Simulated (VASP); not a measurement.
# Cd (I4/mmm) in VASP: notebook

The runs below take Cd through single point, with PBE.

All numbers are computed with VASP 6.6.1; they aren't measurements. Logs are shortened: lines on timing, memory, paths and dates and some standing lists are left out, and cuts for length are marked.

### Step 1. The cell of the first run

Symmetry: I4/mmm, No. 139, tetragonal system. The conventional cell has a = 3.028 Å, b = 3.028 Å, c = 4.997 Å, α = 90.00°, β = 90.00°, γ = 90.00°. Cd (site symmetry 4/mmm) has 12 Cd at 3.03 to 3.29 Å within 4.0 Å.

### Step 2. Single point, PBE (22.91 Å³/atom)

File INCAR:

```
SYSTEM = Cd
PREC = Accurate
ENCUT = 520
EDIFF = 1E-6
ISMEAR = 0
SIGMA = 0.15
LREAL = .FALSE.
LASPH = .TRUE.
NELM = 100
ALGO = Normal
ISIF = 2
LWAVE = .FALSE.
LCHARG = .FALSE.
GGA = PE
NBANDS = 12
```

File KPOINTS:

```
regular mesh
0
G
  18 18 18
  0 0 0
```

File POSCAR:

```
Cd
1.0
    0.0000000000      2.1410486412      2.4986037642
    2.1410486412      0.0000000000      2.4986037642
    2.1410486412      2.1410486412      0.0000000000
Cd
1
Direct
    0.0000000000      0.0000000000      0.0000000000
```

Potentials or basis: VASP PAW PBE potentials, release 64 (Cd).

Started as:

```
$ cat potpaw_PBE.64/Cd/POTCAR > POTCAR
$ mpirun -np 1 vasp_std > vasp.out
```

OUTCAR:

```text
SYSTEM = Cd
   PREC = Accurate
   ENCUT = 520
   EDIFF = 1E-6
   ISMEAR = 0
   LREAL = .FALSE.
   LASPH = .TRUE.
   NELM = 100
   ISIF = 2
   GGA = PE

 ion  position               nearest neighbor table
   1  0.000  0.000  0.000-

  LATTYP: Found a body centered tetragonal cell.
 ALAT       =     3.0279000261
 C/A-ratio  =     1.6503872272

  Lattice vectors:

 A1 = (  -2.1410486412,   0.0000000000,   2.4986037642)
 A2 = (   2.1410486412,   0.0000000000,   2.4986037642)
 A3 = (   0.0000000000,   2.1410486412,  -2.4986037642)

Analysis of symmetry for initial positions (statically):
=====================================================================
 Subroutine PRICEL returns:
 Original cell was already a primitive cell.

 Routine SETGRP: Setting up the symmetry group for a
 body centered tetragonal supercell.

 Subroutine GETGRP returns: Found 16 space group operations
 (whereof 16 operations were pure point group operations)
 out of a pool of 16 trial point group operations.

The static configuration has the point symmetry D_4h.

Analysis of symmetry for dynamics (positions and initial velocities):
=====================================================================
 Subroutine PRICEL returns:
 Original cell was already a primitive cell.

 Routine SETGRP: Setting up the symmetry group for a
 body centered tetragonal supercell.

 Subroutine GETGRP returns: Found 16 space group operations
 (whereof 16 operations were pure point group operations)
 out of a pool of 16 trial point group operations.

The dynamic configuration has the point symmetry D_4h.

 Subroutine INISYM returns: Found 16 space group operations
 (whereof 16 operations are pure point group operations),
 and found     1 'primitive' translations

----------------------------------------------------------------------------------------

                                     Primitive cell

  volume of cell :      22.9076

  direct lattice vectors                    reciprocal lattice vectors
     0.000000000  2.141048641  2.498603764    -0.233530425  0.233530425  0.200111761
     2.141048641  0.000000000  2.498603764     0.233530425 -0.233530425  0.200111761
     2.141048641  2.141048641  0.000000000     0.233530425  0.233530425 -0.200111761

  length of vectors
     3.290457423  3.290457423  3.027900026     0.386157528  0.386157528  0.386157528

  position of ions in fractional coordinates (direct lattice)
     0.000000000  0.000000000  0.000000000

  ion indices of the primitive-cell ions
   primitive index   ion index
                 1           1

----------------------------------------------------------------------------------------

 KPOINTS: regular mesh

Automatic generation of k-mesh.
 Grid dimensions read from file:
 generate k-points for:   18   18   18

 Generating k-lattice:

  Cartesian coordinates                     Fractional coordinates (reciprocal lattice)
    -0.012973913  0.012973913  0.011117320     0.055555556  0.000000000  0.000000000
     0.012973913 -0.012973913  0.011117320     0.000000000  0.055555556  0.000000000
     0.012973913  0.012973913 -0.011117320    -0.000000000 -0.000000000  0.055555556

  Length of vectors
     0.021453196  0.021453196  0.021453196

  Shift w.r.t. Gamma in fractional coordinates (k-lattice)
     0.000000000  0.000000000  0.000000000

 Subroutine IBZKPT returns following result:
 ===========================================

 Found    480 irreducible k-points:

 Following reciprocal coordinates:
            Coordinates               Weight
  0.000000  0.000000  0.000000      1.000000
  0.055556  0.000000  0.000000      8.000000
  0.111111  0.000000  0.000000      8.000000
  0.166667  0.000000  0.000000      8.000000
  0.222222  0.000000  0.000000      8.000000
  0.277778  0.000000  0.000000      8.000000
[... 16 lines left out ...]
 -0.277778  0.055556  0.000000      8.000000
 -0.222222  0.055556  0.000000      8.000000
 [... further k-points ...]
   k-points           NKPTS =    480   k-points in BZ     NKDIM =    480   number of bands    NBANDS=     12
   number of dos      NEDOS =    301   number of ions     NIONS =      1
   total plane-waves  NPLWV =  13824
   dimension x,y,z NGX =    24 NGY =   24 NGZ =   24
   dimension x,y,z NGXF=    48 NGYF=   48 NGZF=   48
   ions per type =               1
   NGX,Y,Z   is equivalent  to a cutoff of  12.13, 12.13, 13.18 a.u.
   NGXF,Y,Z  is equivalent  to a cutoff of  24.25, 24.25, 26.35 a.u.
 SYSTEM =  Cd
   PREC   = accura    normal or accurate (medium, high low for compatibility)
   ISTART =      0    job   : 0-new  1-cont  2-samecut
   ICHARG =      2    charge: 1-file 2-atom 10-const
   ISPIN  =      1    spin polarized calculation?
   LNONCOLLINEAR =      F non collinear calculations
   LSORBIT =      F    spin-orbit coupling
   LASPH  =      T    aspherical Exc in radial PAW
   ENCUT  =  520.0 eV  38.22 Ry    6.18 a.u.   6.12  6.12  5.63*2*pi/ulx,y,z
   NELM   =    100;   NELMIN=  2; NELMDL= -5     # of ELM steps
   EDIFF  = 0.1E-05   stopping-criterion for ELM
   LREAL  =      F    real-space projection
   EDIFFG = 0.1E-04   stopping-criterion for IOM
   NSW    =      0    number of steps for IOM
   IBRION =     -1    ionic relax: 0-MD 1-quasi-New 2-CG
   NFREE  =      0    steps in history (QN), initial steepest desc. (CG)
   ISIF   =      2    stress and relaxation
   ISYM   =      2    0-nonsym 1-usesym 2-fastsym
   POTIM  = 0.5000    time-step for ionic-motion
   TEBEG  =    0.0;   TEEND  =   0.0 temperature during run
   PSTRESS=    0.0 pullay stress
   NELECT =      12.0000    total number of electrons
   NUPDOWN=      -1.0000    fix difference up-down
   EMIN   =  10.00;   EMAX   =-10.00  energy-range for DOS
   EFERMI =   0.00;   METHOD = LEGACY
   ISMEAR =     0;   SIGMA  =   0.15  broadening in eV -4-tet -1-fermi 0-gaus
   EFERMI_NEDOS =   21; number of points for ismear=-14 and -15
   IALGO  =     38    algorithm
   IMIX   =      4    mixing-type and parameters
     AMIX     =   0.40;   BMIX     =  1.00
     AMIX_MAG =   1.60;   BMIX_MAG =  1.00
  volume/ion in A,a.u.               =      22.91       154.59
  Fermi-wavevector in a.u.,A,eV,Ry     =   1.319700  2.493871 23.696003  1.741607
  Thomas-Fermi vector in A             =   2.449579
   LORBIT       =      0    0 simple, 1 ext, 2 COOP (PROOUT), +10 PAW based schemes
   GGA     = PE    functional components
   LHFCALC =     F    Hartree Fock is set to
   AEXX    =    0.0000 exact exchange contribution
   IVDW    =     0    specifies the selected vdW correction
   LEPSILON=     F    determine dielectric tensor
   LRPA    =     F    only Hartree local field effects (RPA)
 non-spin polarized calculation
 Gauss-broadening in eV      SIGMA  =   0.15
  energy-cutoff  :      520.00
  volume of cell :       22.91
 maximum number of plane-waves:       638
   NGX = 13   NGY = 13   NGZ = 11

 number of electron      11.9999995 magnetization

 Free energy of the ion-electron system (eV)
  ---------------------------------------------------
  ext. energy  EPLUGINS =         0.00000000
  ---------------------------------------------------
  free energy    TOTEN  =        -0.70595453 eV

  energy without entropy =       -0.70130963  energy(sigma->0) =       -0.70363208

 E-fermi :   2.5255     XC(G=0): -10.7282

 val. band max:        2.5193930359   @ k =   0.5000   0.0000   0.5000
 cond. band min:       2.5397634373   @ k =  -0.2778   0.3889   0.2778
 fundamental gap:      0.0203704015
 Fermi energy:         2.5254576196

 k-point     1 :       0.0000    0.0000    0.0000
  band No.  band energies     occupation
      1      -6.8468      2.00000
      2      -6.3704      2.00000
      3      -6.3346      2.00000
      4      -6.3346      2.00000
      5      -5.9256      2.00000
      6      -5.9081      2.00000
      7      16.5188      0.00000
      8      17.0568      0.00000
      9      17.0568      0.00000
     10      17.4090      0.00000
     11      18.6574      0.00000
     12      20.3735      0.00000

 k-point     2 :       0.0556    0.0000    0.0000
  band No.  band energies     occupation
      1      -6.8337      2.00000
      2      -6.3657      2.00000
      3      -6.3409      2.00000
      4      -6.3247      2.00000
      5      -5.9166      2.00000
      6      -5.8498      2.00000
      7      15.8338      0.00000
      8      16.6029      0.00000
      9      16.9914      0.00000
     10      17.1392      0.00000
     11      18.2988      0.00000
     12      20.5615      0.00000

 k-point     3 :       0.1111    0.0000    0.0000
  band No.  band energies     occupation
      1      -6.8040      2.00000
      2      -6.3901      2.00000
      3      -6.3233      2.00000
      4      -6.2974      2.00000
      5      -5.9397      2.00000
      6      -5.6103      2.00000
      7      13.8624      0.00000
      8      16.0836      0.00000
      9      16.8374      0.00000
     10      16.9828      0.00000
     11      17.7382      0.00000
     12      21.0795      0.00000

 k-point     4 :       0.1667    0.0000    0.0000
  band No.  band energies     occupation
      1      -6.7786      2.00000
      2      -6.4536      2.00000
      3      -6.2615      2.00000
      4      -6.2615      2.00000
      5      -5.9686      2.00000
      6      -5.1959      2.00000
      7      11.7530      0.00000
      8      15.2458      0.00000
      9      16.6679      0.00000
     10      17.0173      0.00000
     11      17.2771      0.00000
     12      21.5755      0.00000

 k-point     5 :       0.2222    0.0000    0.0000
  band No.  band energies     occupation
      1      -6.7746      2.00000
      2      -6.5310      2.00000
      3      -6.2348      2.00000
      4      -6.1632      2.00000
      5      -5.9854      2.00000
      6      -4.6072      2.00000
      7       9.6778      0.00000
      8      14.3790      0.00000
      9      16.5317      0.00000
     10      16.8445      0.00000
     11      17.1216      0.00000
     12      21.6032      0.00000
[... 228 lines left out ...]
      1      -6.8937      2.00000
      2      -6.6929      2.00000
      3      -6.3056      2.00000
      4      -5.8929      2.00000
      5      -5.7751      2.00000
      6      -1.2206      2.00000
      7       3.2856      0.00000
      8      11.3802      0.00000
      9      16.8408      0.00000
     10      16.8740      0.00000
     11      17.2309      0.00000
     12      20.0980      0.00000

 k-point    22 :      -0.3333    0.0556    0.0000
  band No.  band energies     occupation
      1      -6.8434      2.00000
      2      -6.6685      2.00000
      3      -6.2787      2.00000
      4      -5.9450      2.00000
      5      -5.8593      2.00000
      6      -2.3670      2.00000
      7       4.9999      0.00000
      8      11.6795      0.00000
      9      17.0864      0.00000
     10      17.1856      0.00000
     11      17.5497      0.00000
     12      20.3352      0.00000

 k-point    23 :      -0.2778    0.0556    0.0000
  band No.  band energies     occupation
      1      -6.7849      2.00000
      2      -6.6326      2.00000
      3      -6.2456      2.00000
      4      -6.0002      2.00000
      5      -5.9718      2.00000
      6      -3.3658      2.00000
      7       6.8399      0.00000
      8      12.1361      0.00000
      9      17.3252      0.00000
     10      17.4232      0.00000
     11      17.9127      0.00000
     12      20.6636      0.00000

 k-point    24 :      -0.2222    0.0556    0.0000
  band No.  band energies     occupation
      1      -6.7418      2.00000
      2      -6.5767      2.00000
      3      -6.2268      2.00000
      4      -6.0926      2.00000
      5      -6.0348      2.00000
      6      -4.2066      2.00000
      7       8.7890      0.00000
      8      12.7250      0.00000
      9      17.5342      0.00000
     10      17.5668      0.00000
     11      18.2364      0.00000
     12      20.5871      0.00000

 [... further k-points ...]

------------------------ aborting loop because EDIFF is reached ----------------------------------------

  FORCE on cell =-STRESS in cart. coord.  units (eV):
  Direction    XX          YY          ZZ          XY          YZ          ZX
  --------------------------------------------------------------------------------------
  -------------------------------------------------------------------------------------
  Total        0.3527334      0.3527334     -0.2121187      0.0000000     -0.0000000      0.0000000
  in kB       24.6704281     24.6704281    -14.8357336      0.0000000     -0.0000000      0.0000000
  external PRESSURE =      11.5017076 kB  Pullay stress =       0.0000000 kB

 VOLUME and BASIS-vectors are now :
 -----------------------------------------------------------------------------
  energy-cutoff  :      520.00
  volume of cell :       22.91
      direct lattice vectors                 reciprocal lattice vectors
     0.000000000  2.141048641  2.498603764    -0.233530425  0.233530425  0.200111761
     2.141048641  0.000000000  2.498603764     0.233530425 -0.233530425  0.200111761
     2.141048641  2.141048641  0.000000000     0.233530425  0.233530425 -0.200111761

 POSITION                                       TOTAL-FORCE (eV/Angst)
 -----------------------------------------------------------------------------------
      0.00000      0.00000      0.00000         0.000000      0.000000      0.000000
 -----------------------------------------------------------------------------------
    total drift:                               -0.000000      0.000000     -0.000000

  FREE ENERGIE OF THE ION-ELECTRON SYSTEM (eV)
  ---------------------------------------------------
  free  energy   TOTEN  =        -0.7059545258 eV

  energy  without entropy=       -0.7013096278  energy(sigma->0) =       -0.70363208
```

Wall time 1.7 min (1 thread of AMD EPYC 7R13, shared host); peak memory 0.24 GiB.

What came out:

- Free energy: -0.7060 eV
- Pressure: 1.2 GPa
- Band gap on the k mesh: zero (bands 6 and 7 overlap by 3.08 eV)

Stress tensor (GPa, compression positive):
```
 2.47  0.00  0.00
 0.00  2.47  0.00
 0.00  0.00 -1.48
```

### Step 3. Single point, PBE (22.91 Å³/atom)

File INCAR:

```
PREC = Accurate
ENCUT = 520
EDIFF = 1E-6
ISMEAR = 0
SIGMA = 0.15
LREAL = F
LASPH = T
NELM = 80
ALGO = Normal
ISIF = 2
LWAVE = F
LCHARG = F
GGA = PE
NBANDS = 12
```

File KPOINTS:

```
regular mesh
0
Gamma
  18 18 18
```

File POSCAR:

```
Cd
1.0
    0.0000000000      2.6305945412      1.6551700853
    2.6305945412      0.0000000000      1.6551700853
    2.6305945412      2.6305945412      0.0000000000
Cd
1
Direct
    0.0000000000      0.0000000000      0.0000000000
```

Potentials or basis: VASP PAW PBE potentials, release 64 (Cd).

Started as:

```
$ cat potpaw_PBE.64/Cd/POTCAR > POTCAR
$ mpirun -np 1 vasp_std > vasp.out
```

It took 34 s on 1 thread of Intel Xeon 6975P-C (Granite Rapids), shared host; peak memory 0.24 GiB.

Results (log left out):

- Free energy: -0.7031 eV
- Pressure: 0.9 GPa
- Band gap on the k mesh: zero (bands 6 and 7 overlap by 4.43 eV)

Stress tensor (GPa, compression positive):
```
 1.65  0.00  0.00
 0.00  1.65  0.00
 0.00  0.00 -0.69
```

Levels at points of the mesh, in eV from the Fermi level:
```tsv
k point	band 3	band 4	band 5	band 6	band 7	band 8	band 9	band 10
(0.00, 0.00, 0.00)	-9.07	-8.76	-8.51	-8.50	13.70	13.70	16.42	16.42
(0.50, 0.00, 0.00)	-8.64	-8.41	-8.20	-1.78	-0.60	8.50	9.18	12.75
(0.50, 0.50, 0.00)	-8.30	-8.30	-8.24	2.49	2.49	4.65	5.41	7.07
(0.50, 0.00, 0.50)	-8.80	-8.63	-8.22	-2.29	-1.67	10.68	11.43	14.76
```

[end of part 1 of 2]

The gap in the log of VASP goes by the Fermi energy; the results here count the filled bands.